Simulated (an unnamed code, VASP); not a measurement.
## Two plane-wave programs on Ir4O

```
Ir O
1.0
     2.71828    0.00000    0.00000
     0.00000    2.71828    0.00000
     0.00000    0.00000   24.76634
Ir O
4 1
Cartesian
  1.3591 1.3591 8.5000
  0.0000 0.0000 10.4221
  1.3591 1.3591 12.3487
  0.0000 0.0000 14.2891
  0.0000 1.3591 15.6428
```

Alike in both runs: task single point; functional LDA; k mesh 11 × 11 × 1; occupations gaussian, width 0.1 eV; no spin polarisation.

|  | VASP | unnamed code |
| --- | --- | --- |
| version | VASP 6.6.1 | unnamed code |
| potentials or method | VASP PAW LDA potentials, release 64 (Ir_sv_GW, O) | scalar-relativistic, plane waves, PAW |
| plane-wave cutoff (eV) | 520 | 420 |
| valence electrons in the cell | 74 | 74 |

```tsv
	VASP	unnamed code	unnamed code less VASP
gap on the k mesh at the Fermi level (eV)	none	none	-
rms of the force components (eV/Å)	0.508	0.532	+0.0238
```

LDA's correlation is that of Perdew and Zunger in VASP and of Perdew and Wang (1992) in the unnamed code. Atom by atom the forces differ by 0.051 eV/Å (rms over components). A gap of «none» marks a metal or a gap that the smearing closes.

Neither program's run includes spin-orbit coupling.

Run times:

|  | VASP | unnamed code |
| --- | --- | --- |
| wall time | not given | 15 s |
| run on | 1 core | 2 threads |
| processor | Intel Xeon Platinum 8488C (Sapphire Rapids) | Intel Xeon Platinum 8259CL (Skylake/Cascade Lake) |
| launch command | `mpirun -np 1 vasp_std > vasp.out` | `dft run input.yaml --threads 2 --pin off --max-ram 5120MiB --backend cpu --events-out ev --progress --plain --runs-dir out` |

Each time is that of a single run on a host shared with other jobs, which can slow it. A time includes anything else that the run computed. The unnamed code was a development build.
